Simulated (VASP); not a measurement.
Here is a VASP 6.6.1 calculation.

The input INCAR:

```
PREC = Accurate ; ENCUT = 500
EDIFF = 1E-6 ; ISMEAR = 0
SIGMA = 0.1 ; LREAL = False
LASPH = True ; NELM = 120
ALGO = Normal ; ISIF = 2
LWAVE = False ; LCHARG = True
GGA = PE ; LELF = True
LVHAR = True ; NBANDS = 43
GGA_COMPAT = False
```

File KPOINTS:

```
Automatic mesh
0
Gamma
  6 6 2
```

POSCAR

```
Si3Sn4
1.0
    3.7598477196     -1.9953690497      0.0000000000
    3.7598477196      1.9953690497      0.0000000000
   -0.7951765140      0.0000000000     12.0949024708
Si Sn
3 4
Direct
    0.7828179258      0.7828179258      0.2861802402
    0.2171820742      0.2171820742      0.7138197598
    0.5000000000      0.5000000000      0.0000000000
    0.2045897179      0.2045897179      0.1207537109
    0.7954102821      0.7954102821      0.8792462891
    0.5234885255      0.5234885255      0.6207374204
    0.4765114745      0.4765114745      0.3792625796
```

Potentials or basis: VASP PAW PBE potentials, release 64 (Si, Sn_d).

The run is started by

```sh
$ cat potpaw_PBE.64/Si/POTCAR potpaw_PBE.64/Sn_d/POTCAR > POTCAR
$ mpirun -np 1 vasp_std > vasp.out
```

(1) What does it give for the band gap on the k mesh?

(2) Estimate the largest force.

Answers

(1) zero (band 34 reaches 7.32 eV, above the bottom of band 35 at 5.68 eV).

(2) 0.022 eV/Å.

Caveat: spin-orbit coupling is left out, which moves the levels of the heavy elements.

Cost: the PBE single point behind this (7 atoms in its input) took 2.3 min of wall time on one MPI rank of Intel Xeon 6975P-C (Granite Rapids). The host was shared with other jobs.
